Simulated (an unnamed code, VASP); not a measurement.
**F: VASP beside the unnamed code**

INCAR

```
SYSTEM = F
  ALGO = Normal
  EDIFF = 1E-6
  EDIFFG = -0.005
  ENCUT = 600
  GGA = PE
  IBRION = 2
  ISIF = 3
  ISMEAR = -1
  LASPH = .TRUE.
  LCHARG = .FALSE.
  LREAL = .FALSE.
  LWAVE = .FALSE.
  NELM = 80
  NSW = 60
  PREC = Accurate
  SIGMA = 0.08
```

KPOINTS

```
k-points
0
G
  18 18 18
  0 0 0
```

The input POSCAR:

```
F
1.0
    0.0000000000      1.8662555784      1.8662555784
    1.8662555784      0.0000000000      1.8662555784
    1.8662555784      1.8662555784      0.0000000000
F
1
Direct
    0.0000000000      0.0000000000      0.0000000000
```

Input for the unnamed code:

```yaml
crystal:
  lattice:
    - [0.0, 1.8662555784, 1.8662555784]
    - [1.8662555784, 0.0, 1.8662555784]
    - [1.8662555784, 1.8662555784, 0.0]
  atoms:
    - { symbol: F, position: [0.0, 0.0, 0.0] }
kpoints:
  mp_grid: { grid: [18, 18, 18] }
scf:
  occupations: { method: fermi_dirac, width: 0.08 }
hamiltonian:
  xc: pbe
  pseudopotentials: { kind: paw }
output:
  forces: true
  stress: true
relax:
  f_tol: 0.005
  max_steps: 40
  cell: {}
```

Alike in both runs: task relaxation of cell and atoms; functional PBE; k mesh 18 × 18 × 18; occupations fermi-dirac, width 0.08 eV; no spin polarisation.

|  | VASP | unnamed code |
| --- | --- | --- |
| version | VASP 6.6.1 | unnamed code |
| potentials or method | VASP PAW PBE potentials, release 64 (F) | PAW with the unnamed code's default frozen-core files, scalar-relativistic |
| plane-wave cutoff (eV) | 600 | 420 |
| valence electrons in the cell | 7 | 7 |

```tsv
	VASP	unnamed code	unnamed code less VASP
relaxed volume (Å³/atom)	10.04	10.21	+0.168
relaxed cell length with the largest relative difference (Å)	2.422	2.435	+0.0135
```

Noted on VASP's run: the volume moved by over 15 %.

Cost of the runs:

|  | VASP | unnamed code |
| --- | --- | --- |
| wall time | not given | 10 s |
| run on | 1 core | 2 threads |
| processor | AMD EPYC 9R45 (Zen 5) | Arm Neoverse N1 |
| launch command | `mpirun -np 1 vasp_std > vasp.out` | `dft run input.yaml --threads 2 --pin off --max-ram 5120MiB --backend cpu --events-out ev --progress --plain --runs-dir out` |

Each time is that of a single run on a host shared with other jobs, which can slow it. The unnamed code's time covers its whole relaxation, of 12 steps. The unnamed code was a development build.
